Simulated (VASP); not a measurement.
The system is CsPbCl3.

```
Cs Pb Cl
1.0
     5.60500    0.00000    0.00000
     0.00000    5.60500    0.00000
     0.00000    0.00000    5.60500
Cs Pb Cl
1 1 3
Direct
  0.00000 0.00000 0.00000
  0.50000 0.50000 0.50000
  0.50000 0.50000 0.00000
  0.00000 0.50000 0.50000
  0.50000 0.00000 0.50000
```

| Item | Value |
| --- | --- |
| Program | VASP 6.6.1 |
| Task | relaxation of cell and atoms |
| Functional | PBE |
| Potentials or basis | VASP PAW PBE potentials, release 64 (Cs_sv, Pb_d, Cl) |
| Cutoff | 600 eV |
| k mesh | 4 × 4 × 4 |
| Occupations | gaussian, width 0.01 eV |
| Spin | no spin polarisation |

At the start: pressure 1.8 GPa; volume 35.22 Å³/atom.

Problem. How do energy, volume and symmetry change on relaxing?

Solution. Over 3 steps the energy falls by 14.0 meV/atom and the volume is 37.83 Å³/atom (+7.4 %); space group Pm-3m (No. 221, to 0.1 Å) before and after.

The path:
| step | energy change (eV) | largest force (eV/Å) | pressure (GPa) | volume (Å³) |
| --- | --- | --- | --- | --- |
| 1 | 0.0000 | 0.0000 | 1.85 | 176.09 |
| 2 | -0.0677 | 0.0000 | 0.29 | 186.64 |
| 3 | -0.0698 | 0.0000 | -0.01 | 189.13 |

Final structure:
```
Cs Pb Cl
1.0
     5.74012    0.00000    0.00000
     0.00000    5.74012    0.00000
     0.00000    0.00000    5.74012
Cs Pb Cl
1 1 3
Direct
  0.00000 0.00000 0.00000
  0.50000 0.50000 0.50000
  0.50000 0.50000 0.00000
  0.00000 0.50000 0.50000
  0.50000 0.00000 0.50000
```

The PBE cell relaxation behind this (5 atoms in its input) took 2.4 min of wall time on one MPI rank of Intel Xeon Platinum 8488C (Sapphire Rapids). Command: `mpirun -np 1 vasp_std > vasp.out`. The host was shared with other jobs.
